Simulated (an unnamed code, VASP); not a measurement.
## One calculation of Li2TaO3, two programs

INCAR

```
SYSTEM = Li2TaO3
  PREC = Accurate
  ENCUT = 880
  EDIFF = 1E-6
  ISMEAR = 0
  SIGMA = 0.1
  LREAL = .FALSE.
  LASPH = .TRUE.
  NELM = 200
  ALGO = Normal
  ISIF = 2
  LWAVE = .FALSE.
  LCHARG = .FALSE.
  ISPIN = 2
  MAGMOM = 0 0 1 0 0 0
  LORBIT = 11
  LMAXMIX = 4
  GGA = PE
  NBANDS = 32
  GGA_COMPAT = .FALSE.
```

The input KPOINTS:

```
Automatic mesh
0
G
  6 6 6
  0 0 0
```

Contents of POSCAR:

```
Li2TaO3
1.0
    0.0000000000      2.1872132814      6.1838314864
    2.1504010343      0.0000000000      6.1838314864
    2.1504010343      2.1872132814      0.0000000000
Li Ta O
2 1 3
Direct
    0.3150096325      0.3150096325      0.6849903675
    0.6849903675      0.6849903675      0.3150096325
    0.0000000000      0.0000000000      0.0000000000
    0.5000000000      0.5000000000      0.5000000000
    0.8439688608      0.8439688608      0.1560311392
    0.1560311392      0.1560311392      0.8439688608
```

Input for the unnamed code:

```yaml
crystal:
  lattice:
    - [0.0, 2.1872132814, 6.1838314864]
    - [2.1504010343, 0.0, 6.1838314864]
    - [2.1504010343, 2.1872132814, 0.0]
  atoms:
    - { symbol: Li, position: [0.3150096325, 0.3150096325, 0.6849903675] }
    - { symbol: Li, position: [0.6849903675, 0.6849903675, 0.3150096325] }
    - { symbol: Ta, position: [0.0, 0.0, 0.0], spin: 1.0 }
    - { symbol: O, position: [0.5, 0.5, 0.5] }
    - { symbol: O, position: [0.8439688608, 0.8439688608, 0.1560311392] }
    - { symbol: O, position: [0.1560311392, 0.1560311392, 0.8439688608] }
basis:
  ecutwfc: 420
kpoints:
  mp_grid: { grid: [6, 6, 6] }
hamiltonian:
  xc: pbe
scf:
  occupations: { method: gaussian, width: 0.1 }
  lower_state_search: "off"
output:
  forces: true
  stress: true
  eigenvalues: true
  populations: true
magnetization:
  spin_polarized: true
```

Change from the starting cell: species swapped into the MgFe2O3 type (Fmmm, No. 69).

Alike in both runs: task single point; functional PBE; k mesh 6 × 6 × 6; occupations gaussian, width 0.1 eV; collinear spin.

|  | VASP | unnamed code |
| --- | --- | --- |
| version | VASP 6.6.1 | unnamed code |
| potentials or method | VASP PAW PBE potentials, release 64 (Li_sv, Ta_sv_GW, O) | scalar-relativistic, plane waves, PAW |
| plane-wave cutoff (eV) | 880 | 420 |
| valence electrons in the cell | 37 | 37 |

```csv
,VASP,unnamed code,unnamed code less VASP
gap on the k mesh at the Fermi level (eV),none,none,-
pressure (GPa),0.0,-0.1,-0.15
"traceless stress, the component that is largest in VASP (GPa)",-1.12,-0.83,+0.284
rms of the force components (eV/Å),0.023,0.004,-0.0195
net moment per atom (μB),0.02,0.02,-0.002
size of the moment on the site where the two differ most (μB),0.09,0.04,-0.052
```

Site moments also hang on the region over which each program counts them. Atom by atom the forces differ by 0.020 eV/Å (rms over components). A gap of «none» marks a metal or a gap that the smearing closes. With one functional, cell and mesh, what is left measures potentials, basis and numerics.

Spin-orbit coupling is off throughout.

Cost of the runs:

- unnamed code: 32 s of wall time on 1 thread of an Intel Xeon at 2.5 GHz (Skylake/Cascade Lake), started by `dft run input.yaml --threads 1 --pin off --max-ram 2560MiB --backend cpu --events-out ev --progress --plain --runs-dir out`.

Each time is that of a single run on a shared host, so it is rough. A time includes anything else that the run computed. The unnamed code was a development build.
